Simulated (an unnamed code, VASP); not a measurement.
Sn: VASP beside the unnamed code

```xyz
2
Lattice="0.0000 3.2381 3.2381 3.2381 0.0000 3.2381 3.2381 3.2381 0.0000" Properties=species:S:1:pos:R:3 pbc="T T T"
Sn    3.2381    3.2381    3.2381
Sn    4.8571    4.8571    4.8571
```

Alike in both runs: task single point; functional LDA; k mesh 9 × 9 × 9; occupations gaussian, width 0.3 eV; no spin polarisation.

|  | VASP | unnamed code |
| --- | --- | --- |
| version | VASP 6.6.1 | unnamed code |
| potentials or method | VASP PAW LDA potentials, release 64 (Sn_d), cutoff 520 eV | plane waves (420 eV) with PAW, scalar-relativistic |
| valence electrons in the cell | 28 | 28 |

|  | VASP | unnamed code | unnamed code less VASP |
| --- | --- | --- | --- |
| pressure (GPa) | 0.0 | 0.0 | +0.01 |

LDA's correlation is that of Perdew and Zunger in VASP and of Perdew and Wang (1992) in the unnamed code.

Cost of the runs:

|  | VASP | unnamed code |
| --- | --- | --- |
| wall time | not given | 0.66 s |
| run on | 1 core | 2 threads |
| processor | Intel Xeon Platinum 8488C (Sapphire Rapids) | Intel Xeon 6975P-C (Granite Rapids) |
| launch command | `mpirun -np 1 vasp_std > vasp.out` | `dft run input.yaml --threads 2 --pin off --max-ram 5120MiB --backend cpu --events-out ev --progress --plain --runs-dir out` |

Each time is that of a single run on a host shared with other jobs, which can slow it. A time includes anything else that the run computed. The unnamed code was a development build. These times show the scale of the cost.
